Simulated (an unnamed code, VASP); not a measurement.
One calculation of TiAl, two programs

```
Ti Al
1.0
    -3.15647    0.00000    0.00000
     0.00000    3.15647    3.15647
     0.00000    3.15647   -3.15647
Ti Al
2 2
Direct
  0.00000 0.99330 0.00670
  0.00000 0.49330 0.50670
  0.50000 0.51188 0.98812
  0.50000 0.01188 0.48812
```

Change from the starting cell: mode 8 (322.6 1/cm) frozen in, largest displacement +0.075 Å.

Alike in both runs: task single point; functional PBEsol; k mesh 20 × 14 × 14; occupations gaussian, width 0.15 eV; no spin polarisation.

```csv
,VASP,unnamed code
version,VASP 6.6.1,unnamed code
potentials or method,"VASP PAW PBE potentials, release 64 (Ti_sv, Al)","scalar-relativistic, plane waves, PAW"
plane-wave cutoff (eV),520,420
valence electrons in the cell,30,30
```

|  | VASP | unnamed code | unnamed code less VASP |
| --- | --- | --- | --- |
| gap on the k mesh at the Fermi level (eV) | none | none | - |
| pressure (GPa) | 0.6 | 0.6 | -0.04 |
| traceless stress, the component that is largest in VASP (GPa) | -0.46 | -0.45 | +0.002 |
| rms of the force components (eV/Å) | 0.447 | 0.446 | -0.0010 |

VASP's potentials were made for PBE, not for PBEsol. Atom by atom the forces differ by 0.001 eV/Å (rms over components). A gap of «none» marks a metal or a gap that the smearing closes.

Run times:

|  | VASP | unnamed code |
| --- | --- | --- |
| wall time | not given | 9.6 s |
| run on | 1 core | 2 threads |
| processor | virtual AMD Turin | AMD EPYC 9R45 (Zen 5) |
| launch command | `mpirun -np 1 vasp_std > vasp.out` | `dft run input.yaml --threads 2 --pin off --max-ram 5120MiB --backend cpu --events-out ev --progress --plain --runs-dir out` |

Each run was timed once on a shared host, so it is rough. A run may also have computed things that aren't shown. The unnamed code was a development build. These times show the scale of the cost.
